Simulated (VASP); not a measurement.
Runs of VASP 6.6.1 on Te. The structure is that of space group Pm-3m (No. 221), or close to it. The cells are those of the table. This isn't the form of Te at room conditions, which is trigonal, of chains.

```csv
task,spin,cell,k mesh,cutoff (eV),gap on the mesh (eV),pressure (GPa)
single point,off,"a = 3.189 Å, 1 atom",16 × 16 × 16,520,none,-0.1
single point,off,"a = 3.189 Å, 1 atom",10 × 10 × 10,520,none,0.0
single point,off,"a = 3.272 Å, 1 atom",11 × 11 × 11,520,none,(a)
relaxation of cell and atoms,off,"relaxed from a = 3.146 Å, 1 atom",10 × 10 × 10,600,none,0.0
single point,off,"a = 3.189 Å, 1 atom",5 × 5 × 5,550,none,-1.0
single point,"non-collinear, zero start, SOC","a = 3.189 Å, 1 atom",10 × 10 × 10,550,-,0.3
single point,off,"a = 3.056 Å, 1 atom",11 × 11 × 11,520,none,9.4
single point,off,"a = 3.102 Å, 1 atom",11 × 11 × 11,520,none,5.5
single point,off,"a = 3.231 Å, 1 atom",11 × 11 × 11,520,none,(b)
single point,off,"a = 3.312 Å, 1 atom",11 × 11 × 11,520,none,-4.8
single point,off,"a = 3.146 Å, 1 atom",11 × 11 × 11,520,none,(c)
single point,off,"a = 3.189 Å, 1 atom",11 × 11 × 11,520,none,-0.1
```

Alike in all rows: level r2SCAN; potentials or basis VASP PAW PBE potentials, release 64 (Te); smearing fermi-dirac 0.1 eV.

Task: Fill in the values left out.

Result: (a) -3.5; (b) -2.0; (c) 2.4.

Caveats: some runs use coarse meshes; the PAW data sets were made with another functional, which shifts forces and pressure a little; spin-orbit coupling is left out, which moves the levels of the heavy elements (at least some runs); the cell stands under tension (at least some runs); the cell stands under pressure (at least some runs).

A k mesh can miss the band edges, and rows without SOC leave out spin-orbit coupling on Te.

A gap of «none» marks levels without a gap at the run's occupations.

Wall times: r2SCAN single point (10 runs), 20 to 80 s each; r2SCAN cell relaxation, 2 min; r2SCAN single point with spin-orbit coupling, 2.5 min. They ran on one MPI rank of AMD EPYC 7R13 (Zen 3) or Intel Xeon 8481C. Launch command of the longest: `mpirun -np 1 vasp_ncl > vasp.out`. This isn't a like-for-like benchmark. The hosts were shared with other jobs, which can slow a run.
